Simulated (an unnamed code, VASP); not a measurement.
Hf2F3: VASP beside the unnamed code

File INCAR:

```
  PREC = Accurate
  ENCUT = 600
  EDIFF = 1E-7
  ISMEAR = 0
  SIGMA = 0.1
  LREAL = F
  LASPH = T
  NELM = 100
  ALGO = Normal
  ISIF = 3
  LWAVE = F
  LCHARG = F
  GGA = PE
  IBRION = 2
  NSW = 100
  EDIFFG = -0.01
```

Contents of KPOINTS:

```
Automatic mesh
0
Gamma
  12 12 4
```

File POSCAR:

```
Hf2F3
1.0
    2.9812716666      0.0000000000      0.0000000000
   -1.4906358333      2.5818569988      0.0000000000
    0.0000000000      0.0000000000      9.8832511067
Hf F
2 3
Direct
    0.3333333333      0.6666666667      0.1989168610
    0.6666666667      0.3333333333      0.8010831390
    0.0000000000      0.0000000000      0.0000000000
    0.3333333333      0.6666666667      0.6495875537
    0.6666666667      0.3333333333      0.3504124463
```

Input for the unnamed code:

```yaml
crystal:
  lattice:
    - [2.9812716666, 0.0, 0.0]
    - [-1.4906358333, 2.5818569988, 0.0]
    - [0.0, 0.0, 9.8832511067]
  atoms:
    - { symbol: Hf, position: [0.3333333333, 0.6666666667, 0.198916861] }
    - { symbol: Hf, position: [0.6666666667, 0.3333333333, 0.801083139] }
    - { symbol: F, position: [0.0, 0.0, 0.0] }
    - { symbol: F, position: [0.3333333333, 0.6666666667, 0.6495875537] }
    - { symbol: F, position: [0.6666666667, 0.3333333333, 0.3504124463] }
basis:
  ecutwfc: 420
kpoints:
  mp_grid: { grid: [12, 12, 4] }
hamiltonian:
  xc: pbe
scf:
  occupations: { method: gaussian, width: 0.1 }
output:
  forces: true
  stress: true
  eigenvalues: true
relax:
  adjacent_minimum: "off"
  f_tol: 0.01
  max_steps: 80
  cell: { stress_tol: 0.05 }
```

Alike in both runs: task relaxation of cell and atoms; functional PBE; k mesh 12 × 12 × 4; occupations gaussian, width 0.1 eV; no spin polarisation.

```csv
,VASP,unnamed code
version,VASP 6.6.1,unnamed code
potentials or method,"VASP PAW PBE potentials, release 64 (Hf_pv, F)","scalar-relativistic, plane waves, PAW"
plane-wave cutoff (eV),600,420
valence electrons in the cell,41,73
```

The unnamed code gave:

```
gap on the k mesh at the Fermi level, each at its own relaxed structure (eV)  : none
relaxed volume (Å³/atom)                                                      : 15.53
relaxed length of the cell vector where the two differ most in proportion (Å) : 10.069
```

Problem. Estimate VASP's values.

Solution. gap on the k mesh at the Fermi level, each at its own relaxed structure (eV): none; relaxed volume (Å³/atom): 15.01; relaxed length of the cell vector where the two differ most in proportion (Å): 9.818.

A gap of «none» marks a metal or a gap that the smearing closes. VASP's potentials hold 41 valence electrons a cell and the unnamed code's 73, so a difference there can come from the potentials and not from the codes.

Spin-orbit coupling is off throughout.

Run times:

|  | VASP | unnamed code |
| --- | --- | --- |
| wall time | not given | 189 s |
| run on | 1 core | 1 thread |
| processor | Intel Xeon 8259CL | Arm Neoverse V1 |
| launch command | `mpirun -np 1 vasp_std > vasp.out` | `dft run input.yaml --threads 1 --pin off --max-ram 2560MiB --backend cpu --events-out ev --progress --plain --runs-dir out` |

Each time is that of a single run on a shared host, so it is rough. The unnamed code's time covers its whole relaxation, of 11 steps. The unnamed code was a development build.
